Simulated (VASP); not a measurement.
HfO2: relaxation of cell and atoms with PBE

HfO2:

```xyz
6
Lattice="3.5580 0.0000 0.0000 0.0000 3.5580 0.0000 0.0000 0.0000 5.1719" Properties=species:S:1:pos:R:3 pbc="T T T"
Hf    1.7790    1.7790    2.5859
Hf    0.0000    0.0000    0.0000
O     0.0000    1.7790    3.6059
O     1.7790    0.0000    4.1519
O     1.7790    0.0000    1.5660
O     0.0000    1.7790    1.0199
```

```
Program                : VASP 6.6.1
Task                   : relaxation of cell and atoms
Functional             : PBE
Potentials or basis    : VASP PAW PBE potentials, release 64 (Hf_pv, O)
Cutoff                 : 600 eV
k mesh                 : 6 × 6 × 4
Occupations            : fermi-dirac, width 0.02 eV
Spin                   : no spin polarisation
Dipole correction      : no
Further INCAR settings : ALGO = Normal; EDIFF = 1e-06; IBRION = 2; EDIFFG = -0.005; NSW = 80; ISIF = 3
```

```
Relaxed volume                        : 11.21 Å³/atom
Relaxed cell                          : a = 3.588 Å, b = 3.588 Å, c = 5.226 Å, α = 90.00°, β = 90.00°, γ = 90.00°
Space group after relaxing (to 0.1 Å) : P4_2/nmc (No. 137)
Energy gained by relaxing             : 5.3 meV/atom
Ionic steps                           : 13
Pressure after relaxing               : 0.0 GPa
Band gap on the k mesh                : 4.69 eV (least direct gap 4.76 eV)
```

The path:
```
step  energy change (eV)  largest force (eV/Å)  pressure (GPa)  volume (Å³)
   1              0.0000                0.0978            6.26        65.47
   2              0.0416                0.2384           -8.52        69.60
   3             -0.0305                0.0430           -0.09        67.06
   4             -0.0305                0.0402            0.11        67.03
   5             -0.0309                0.0367            0.10        67.06
   6             -0.0314                0.0249            0.09        67.15
   7             -0.0309                0.0017            0.07        67.35
   8             -0.0315                0.0191            0.08        67.20
   9             -0.0317                0.0093           -0.05        67.27
  10             -0.0318                0.0020           -0.15        67.31
  11             -0.0318                0.0042           -0.12        67.30
  12             -0.0318                0.0036            0.08        67.25
  13             -0.0318                0.0000            0.00        67.27
```

Final structure:
```
Hf O
1.0
     3.58780    0.00000    0.00000
     0.00000    3.58780    0.00000
     0.00000    0.00000    5.22577
Hf O
2 4
Direct
  0.50000 0.50000 0.50000
  0.00000 0.00000 0.00000
  0.00000 0.50000 0.69506
  0.50000 0.00000 0.80494
  0.50000 0.00000 0.30494
  0.00000 0.50000 0.19506
```

Levels at points of the mesh, in eV from the valence-band top:
```csv
k point,band 18,band 19,band 20,band 21,band 22,band 23,band 24,band 25,band 26
"(0.00, 0.00, 0.00)",-1.32,-0.74,-0.13,-0.07,-0.07,4.69,4.69,5.90,6.07
"(0.50, 0.00, 0.00)",-2.11,-1.41,-1.41,-0.14,-0.14,5.07,5.07,6.06,6.06
"(0.50, 0.50, 0.00)",-1.03,-0.75,-0.75,-0.61,-0.61,5.74,5.74,6.03,6.03
"(0.00, 0.00, 0.50)",-2.68,-0.67,-0.67,0.00,0.00,5.31,5.31,5.63,5.63
"(0.50, 0.00, 0.50)",-1.86,-1.38,-1.38,-0.92,-0.92,5.19,5.19,5.57,5.57
"(0.50, 0.50, 0.50)",-1.86,-1.43,-1.43,-0.08,-0.08,5.86,5.86,6.26,6.26
```

Run time: 13 min on 1 thread of AMD EPYC 7R43 64-Core Processor (Zen 3), on a shared host, peak memory 0.19 GiB.

Caveat: spin-orbit coupling is left out, which moves the levels of the heavy elements. A k mesh can miss the band edges.
